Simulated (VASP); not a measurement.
The system is SnO2, a slab with vacuum.

```xyz
3
Lattice="3.0621 0.0000 0.0000 -1.5310 2.6519 0.0000 0.0000 0.0000 28.8864" Properties=species:S:1:pos:R:3 pbc="T T T"
Sn    0.0000    1.7679    9.0000
O     1.5310    0.8840   10.2075
O     1.5310    0.8840    7.7925
```

Base run:

- Program: VASP 6.6.1
- Functional: r2SCAN
- Potentials or basis: VASP PAW PBE potentials, release 64 (Sn_d, O)
- Cutoff: 520 eV
- k mesh: 9 × 9 × 1
- Occupations: gaussian, width 0.01 eV
- Spin: no spin polarisation

Its results: band gap on the k mesh 1.02 eV (least direct gap 1.75 eV); largest force 0.113 eV/Å.

Problem. The run is repeated on the same cell with these changes: functional from r2SCAN to PBE. What comes out?

Solution. Band gap on the k mesh 0.64 eV (least direct gap 1.36 eV); largest force 0.720 eV/Å.

Caveats: spin-orbit coupling is left out, which moves the levels of the heavy elements; the PAW data sets were made with another functional, which shifts forces and pressure a little (at least some runs); semilocal functionals underestimate gaps, and a narrow one can read as zero (at least some runs).

A k mesh can miss the band edges.

Wall-clock times with 3 atoms in the input: PBE single point, 92 s; r2SCAN single point, 5.2 min. They ran on one MPI rank of Intel Xeon 8259CL. Launch command: `mpirun -np 1 vasp_std > vasp.out`. Each time covers all that its run computed. The hosts were shared with other jobs.
